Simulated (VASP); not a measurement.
Crystal: GaCo.

```
Ga Co
1.0
     2.88158    0.00000    0.00000
     0.00000    2.88158    0.00000
     0.00000    0.00000    2.88158
Ga Co
1 1
Direct
  0.50000 0.50000 0.50000
  0.00000 0.00000 0.00000
```

Base run:

```yaml
Program: VASP 6.6.1
Functional: PBEsol
Potentials_or_basis: VASP PAW PBE potentials, release 64 (Ga_d, Co)
Cutoff: 520 eV
k_mesh: 20 × 20 × 20
Occupations: gaussian, width 0.1 eV
Spin: collinear spin
Starting_moments: "[0.0, 0.12] μB"
```

Its results: band gap on the k mesh zero (filled and empty bands overlap); pressure -7.8 GPa; net moment 0.01 μB per cell.

Q: The run is repeated on the same cell with these changes: functional from PBEsol to PBE. What comes out?

A: Band gap on the k mesh zero (filled and empty bands overlap); pressure 0.2 GPa; net moment 0.03 μB per cell; site moments Ga -0.00; Co +0.04 μB.

PBE binds less tightly than PBEsol, so the same cell stands under more pressure.

Caveats: the cell stands under tension (at least some runs); the PAW data sets were made with another functional, which shifts forces and pressure a little (at least some runs).

Wall time of the runs with 2 atoms in the input: PBE single point, 2 min; PBEsol single point, 2.1 min. They ran on one MPI rank of AMD EPYC 9R45 (Zen 5). Launch command: `mpirun -np 1 vasp_std > vasp.out`. The times give a sense of scale, and aren't a controlled comparison. The hosts were shared with other jobs.
